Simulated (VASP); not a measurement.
# Al9O in VASP: relaxation of the atoms with PBE

Aim: the relaxation of the atoms of Al9O with PBE.

All numbers are computed with VASP 6.6.1; they aren't measurements. Logs are shortened: lines on timing, memory, paths and dates and some standing lists are left out, and cuts for length are marked.

### 1 The cell of the first run

The cell holds a slab with vacuum, 10 atoms: a = 2.854 Å, b = 9.808 Å, c = 20.290 Å, α = 90.00°, β = 90.00°, γ = 98.37°.

### 2 Relaxation of the atoms, PBE

The input, INCAR:

```
  ALGO = Normal
  DIPOL = 0.5 0.5 0.330
  EDIFF = 1E-6
  EDIFFG = -0.025
  ENCUT = 520
  GGA = PE
  IBRION = 2
  IDIPOL = 3
  ISIF = 2
  ISMEAR = 0
  LASPH = True
  LCHARG = False
  LDIPOL = True
  LREAL = False
  LWAVE = False
  NELM = 80
  NSW = 50
  PREC = Accurate
  SIGMA = 0.1
```

The input, KPOINTS:

```
k-points
0
Gamma
  9 3 1
```

The input, POSCAR:

```
Al9O
1.0
    2.8543223330      0.0000000000      0.0000000000
   -1.4271611665      9.7033329366      0.0000000000
    0.0000000000      0.0000000000     20.2902708969
Al O
9 1
Selective dynamics
Direct
    0.5324485604      0.0648971207      0.1971388169  F F F
    0.6709687938      0.3419375876      0.2462255645  F F F
    0.2986728405      0.5973456810      0.2560429140  F F F
    0.9263768872      0.8527537744      0.2658602636  F F F
    0.0639738222      0.1277383808      0.3154281718  F F F
    0.1995905480      0.4042696935      0.3707822583  F F F
    0.8288544886      0.6597110299      0.3785032288  F F F
    0.4526361687      0.9111292155      0.3874342692  F F F
    0.5925232094      0.1814597089      0.4332259013  T T T
    1.0925232094      0.6814597089      0.4512612524  F F T
```

Potentials or basis: VASP PAW PBE potentials, release 64 (Al, O).

Run with:

```
> cat potpaw_PBE.64/Al/POTCAR potpaw_PBE.64/O/POTCAR > POTCAR
> mpirun -np 1 vasp_std > vasp.out
```

OUTCAR:

```text
EDIFF = 1E-6
   EDIFFG = -0.025
   ENCUT = 520
   GGA = PE
   IBRION = 2
   ISIF = 2
   ISMEAR = 0
   LASPH = True
   LREAL = False
   NELM = 80
   NSW = 50
   PREC = Accurate

 ion  position               nearest neighbor table
   1  0.532  0.065  0.197-   5 2.86   5 2.86   2 2.87   4 2.87   4 2.87
   2  0.671  0.342  0.246-   1 2.87   3 2.87   3 2.87   5 2.89   5 2.89   6 2.96   6 2.97
   3  0.299  0.597  0.256-   2 2.87   2 2.87   4 2.87   4 2.87   7 2.93   7 2.93   6 2.99
   4  0.926  0.853  0.266-   5 2.85   3 2.87   3 2.87   1 2.87   1 2.87   8 2.90   8 2.91   7 2.96

   5  0.064  0.128  0.315-   9 2.83   9 2.83   4 2.85   1 2.86   1 2.86   2 2.89   2 2.89   6 2.91
                             8 2.93   8 2.93
   6  0.200  0.404  0.371-   7 2.86   7 2.87   9 2.88   9 2.89   5 2.91   2 2.96   2 2.97   3 2.99

   7  0.829  0.660  0.379-  10 1.66  10 2.60   8 2.83   8 2.83   6 2.86   6 2.87   3 2.93   3 2.93
                             4 2.96
   8  0.453  0.911  0.387-   9 2.78   7 2.83   7 2.83   4 2.90   4 2.91   5 2.93   5 2.93
   9  0.593  0.181  0.433-   8 2.78   5 2.83   5 2.83   6 2.88   6 2.89
  10  0.093  0.681  0.451-   7 1.66   7 2.60

  LATTYP: Found a base centered orthorhombic cell.
 ALAT       =     2.8543223330
 B/A-ratio  =     6.7990449603
 C/A-ratio  =     7.1086123183

  Lattice vectors:

 A1 = (   1.4271611665,  -9.7033329366,   0.0000000000)
 A2 = (   1.4271611665,   9.7033329366,   0.0000000000)
 A3 = (   0.0000000000,   0.0000000000,  20.2902708969)

Analysis of symmetry for initial positions (statically):
=====================================================================
 Subroutine PRICEL returns:
 Original cell was already a primitive cell.

 Routine SETGRP: Setting up the symmetry group for a
 base centered orthorhombic supercell.

 Subroutine GETGRP returns: Found  1 space group operations
 (whereof  1 operations were pure point group operations)
 out of a pool of  8 trial point group operations.

The static configuration has the point symmetry C_1 .

Analysis of symmetry for dynamics (positions and initial velocities):
=====================================================================
 Subroutine PRICEL returns:
 Original cell was already a primitive cell.

 Routine SETGRP: Setting up the symmetry group for a
 base centered orthorhombic supercell.

 Subroutine GETGRP returns: Found  1 space group operations
 (whereof  1 operations were pure point group operations)
 out of a pool of  8 trial point group operations.

[... 154 lines left out ...]
   EMIN   =  10.00;   EMAX   =-10.00  energy-range for DOS
   EFERMI =   0.00;   METHOD = LEGACY
   ISMEAR =     0;   SIGMA  =   0.10  broadening in eV -4-tet -1-fermi 0-gaus
   EFERMI_NEDOS =   21; number of points for ismear=-14 and -15
   IALGO  =     38    algorithm
   IMIX   =      4    mixing-type and parameters
     AMIX     =   0.40;   BMIX     =  1.00
     AMIX_MAG =   1.60;   BMIX_MAG =  1.00
  volume/ion in A,a.u.               =      56.20       379.23
  Fermi-wavevector in a.u.,A,eV,Ry     =   0.636320  1.202470  5.509041  0.404903
  Thomas-Fermi vector in A             =   1.700950
   LORBIT       =      0    0 simple, 1 ext, 2 COOP (PROOUT), +10 PAW based schemes
   GGA     = PE    functional components
   LHFCALC =     F    Hartree Fock is set to
   AEXX    =    0.0000 exact exchange contribution
   IVDW    =     0    specifies the selected vdW correction
   LEPSILON=     F    determine dielectric tensor
   LRPA    =     F    only Hartree local field effects (RPA)
 conjugate gradient relaxation of ions
 non-spin polarized calculation
 Gauss-broadening in eV      SIGMA  =   0.10
  energy-cutoff  :      520.00
  volume of cell :      561.97
 maximum number of plane-waves:     15174
 NGX is ok and might be reduce to    24

--------------------------------------- Ionic step        1  -------------------------------------------

 number of electron      32.9999995 magnetization

 Free energy of the ion-electron system (eV)
  ---------------------------------------------------
  ext. energy  EPLUGINS =         0.00000000
  ---------------------------------------------------
  free energy    TOTEN  =       -37.26262619 eV

  energy without entropy =      -37.23706553  energy(sigma->0) =      -37.24984586

------------------------ aborting loop because EDIFF is reached ----------------------------------------

  FORCE on cell =-STRESS in cart. coord.  units (eV):
  Direction    XX          YY          ZZ          XY          YZ          ZX
  --------------------------------------------------------------------------------------
  -------------------------------------------------------------------------------------
  Total       -4.7021309     -5.6406861     -0.2659922      0.9766443      1.3716540      2.4854629
  in kB      -13.4058237    -16.0816542     -0.7583466      2.7844228      3.9105997      7.0860803
  external PRESSURE =     -10.0819415 kB  Pullay stress =       0.0000000 kB
[... 163 lines left out ...]
--------------------------------------- Ionic step        5  -------------------------------------------

 number of electron      32.9999996 magnetization

 dipolmoment           0.000000      0.000000      0.205867 electrons x Angstroem

 Free energy of the ion-electron system (eV)
  ---------------------------------------------------
  ext. energy  EPLUGINS =         0.00000000
  ---------------------------------------------------
  free energy    TOTEN  =       -37.26496022 eV

  energy without entropy =      -37.23936408  energy(sigma->0) =      -37.25216215

 E-fermi :  -1.2982     XC(G=0):  -3.8176

 val. band max:       -1.3481813764   @ k =   0.2222   0.3333   0.0000
 cond. band min:      -1.2881212666   @ k =   0.4444   0.3333   0.0000
 fundamental gap:      0.0600601098
 Fermi energy:        -1.2981910432

 k-point     1 :       0.0000    0.0000    0.0000
  band No.  band energies     occupation
      1     -18.6137      2.00000
      2     -11.2661      2.00000
      3      -9.6927      2.00000
      4      -9.6435      2.00000
      5      -8.9653      2.00000
      6      -7.2562      2.00000
[... 339 lines left out ...]
     21       0.8393      0.00000
     22       1.6473      0.00000

------------------------ aborting loop because EDIFF is reached ----------------------------------------

 vacuum level on the upper side and lower side of the slab       (xc-potential included)         0.564        -0.726

  FORCE on cell =-STRESS in cart. coord.  units (eV):
  Direction    XX          YY          ZZ          XY          YZ          ZX
  --------------------------------------------------------------------------------------
  -------------------------------------------------------------------------------------
  Total       -4.7963447     -5.6705937     -0.3098987      1.0048658      1.3619187      2.5777939
  in kB      -13.6744281    -16.1669211     -0.8835243      2.8648828      3.8828444      7.3493170
  external PRESSURE =     -10.2416245 kB  Pullay stress =       0.0000000 kB
[... 25 lines left out ...]
  FREE ENERGIE OF THE ION-ELECTRON SYSTEM (eV)
  ---------------------------------------------------
  free  energy   TOTEN  =       -37.2649602172 eV

  energy  without entropy=      -37.2393640817  energy(sigma->0) =      -37.25216215

 reached required accuracy - stopping structural energy minimisation

 vacuum level on the upper side and lower side of the slab         4.133         2.813
```

OSZICAR:

```text
N       E                     dE             d eps       ncg     rms          rms(c)
DAV:   1     0.174808094940E+03    0.17481E+03   -0.98218E+03   616   0.102E+03
DAV:   2    -0.791721672907E+01   -0.18273E+03   -0.17551E+03   920   0.186E+02
DAV:   3    -0.395692068152E+02   -0.31652E+02   -0.29484E+02   924   0.685E+01
[... 49 lines left out ...]
DAV:   2    -0.372650145924E+02   -0.16155E-03   -0.30316E-03   848   0.331E-01    0.380E-02
DAV:   3    -0.372649714072E+02    0.43185E-04   -0.37299E-04   802   0.127E-01    0.272E-02
DAV:   4    -0.372649595292E+02    0.11878E-04   -0.84335E-05   798   0.639E-02    0.181E-02
DAV:   5    -0.372649599851E+02   -0.45584E-06   -0.30210E-05   870   0.326E-02    0.866E-03
DAV:   6    -0.372649602172E+02   -0.23212E-06   -0.48278E-06   694   0.136E-02
   5 F= -.37264960E+02 E0= -.37252162E+02  d E =-.147801E-02
```

Run time: 11 min. Hardware: 1 thread of AMD EPYC 7R13 (Zen 3), shared host; peak memory 0.73 GiB.

Results:

```
Free energy               : -37.2650 eV
Energy gained by relaxing : 0.2 meV/atom
Ionic steps               : 5
Band gap on the k mesh    : zero (an odd number of electrons rules out a gap without spin polarisation)
```

Step by step:
```tsv
step	energy change (eV)	largest force on free atoms (eV/Å)	pressure (GPa)
1	0.0000	0.1296	-1.01
2	-0.0008	0.0928	-0.98
3	-0.0009	0.0892	-0.98
4	-0.0015	0.0687	-0.99
5	-0.0023	0.0096	-1.02
```

Final structure:
```
Al O
1.0
     2.85432    0.00000    0.00000
    -1.42716    9.70333    0.00000
     0.00000    0.00000   20.29027
Al O
9 1
Cartesian
  1.4272 0.6297 4.0000
  1.4272 3.3179 4.9960
  0.0000 5.7962 5.1952
  1.4272 8.2746 5.3944
  0.0003 1.2395 6.4001
  -0.0073 3.9228 7.5233
  1.4243 6.4014 7.6799
  -0.0084 8.8410 7.8611
  1.4320 1.7726 8.8230
  -0.7085 6.6124 9.1513
```

The gap in the log of VASP goes by the Fermi energy; the results here count the filled bands.